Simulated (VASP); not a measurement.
Input of a VASP 6.6.1 run:

INCAR

```
SYSTEM = Si
  ALGO = Normal
  EDIFF = 1E-6
  ENCUT = 500
  GGA = PE
  GGA_COMPAT = .FALSE.
  ISIF = 2
  ISMEAR = 0
  LASPH = .TRUE.
  LCHARG = .FALSE.
  LREAL = .FALSE.
  LWAVE = .FALSE.
  NBANDS = 16
  NELM = 120
  PREC = Accurate
  SIGMA = 0.1
```

KPOINTS

```
k-points
0
G
  6 6 4
  0 0 0
```

POSCAR

```
Si
1.0
    3.8676348331      0.0000000000      0.0000000000
    0.0000000000      3.8676348331      0.0000000000
    0.0000000000      0.0000000000      5.4696616206
Si
4
Direct
    0.0000000000      0.0000000000      0.0000000000
    0.0000000000      0.5000000000      0.2500000000
    0.5000000000      0.5000000000      0.5000000000
    0.5000000000      1.0000000000      0.7500000000
```

Potentials or basis: VASP PAW PBE potentials, release 64 (Si).

Run with:

```console
$ cat potpaw_PBE.64/Si/POTCAR > POTCAR
$ mpirun -np 1 vasp_std > vasp.out
```

Estimate the pressure.

0.0 GPa.

What does it give for the band gap on the k mesh?

0.65 eV.

A k mesh can miss the band edges.

Timing: the PBE single point behind this (4 atoms in its input) took 16 s of wall time on one MPI rank of Intel Xeon (Emerald Rapids). The host was shared, so the time is rough.
